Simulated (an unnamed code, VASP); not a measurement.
Ge7I: VASP beside the unnamed code

```
Ge I
1.0
     6.10321    0.00000    0.00000
     0.00000    6.10321    0.00000
     0.00000    0.00000    6.10321
Ge I
7 1
Direct
  0.28863 0.28863 0.28863
  0.00000 0.50000 0.50000
  0.50000 0.50000 0.00000
  0.50000 0.00000 0.50000
  0.71137 0.28863 0.71137
  0.71137 0.71137 0.28863
  0.28863 0.71137 0.71137
  0.00000 0.00000 0.00000
```

Change from the starting cell: species swapped into the Si7Ge type (P-43m, No. 215).

Alike in both runs: functional PBE; k mesh 4 × 4 × 4; occupations gaussian, width 0.1 eV; no spin polarisation.

The unnamed code relaxed the structure, and its values are those at the end. VASP's run is a single point on that final structure, the one shown.

```csv
,VASP,unnamed code
version,VASP 6.6.1,unnamed code
potentials or method,"VASP PAW PBE potentials, release 64 (Ge_d, I)","scalar-relativistic, plane waves, PAW"
plane-wave cutoff (eV),520,420
valence electrons in the cell,105,115
```

VASP gave:

| Quantity | Value |
| --- | --- |
| gap on the k mesh at the Fermi level (eV) | none |
| pressure (GPa) | 0.0 |
| rms of the force components (eV/Å) | 0.004 |

Q: Estimate the unnamed code's values.

A: gap on the k mesh at the Fermi level (eV): none; pressure (GPa): 0.1; rms of the force components (eV/Å): 0.006.

A gap of «none» marks a metal or a gap that the smearing closes. VASP's potentials hold 105 valence electrons a cell and the unnamed code's 115, so a difference there can come from the potentials and not from the codes.

Neither program's run includes spin-orbit coupling.

Time and hardware:

- unnamed code: 80 s of wall time on 1 thread of an Arm Neoverse V2, started by `dft run input.yaml --threads 1 --pin off --max-ram 2048MiB --backend cpu --events-out ev --progress --plain --runs-dir out`.

Each time is that of a single run on a shared host, so it is rough. The unnamed code's time covers its whole relaxation, of 5 steps. The unnamed code was a development build. These times show the scale of the cost.
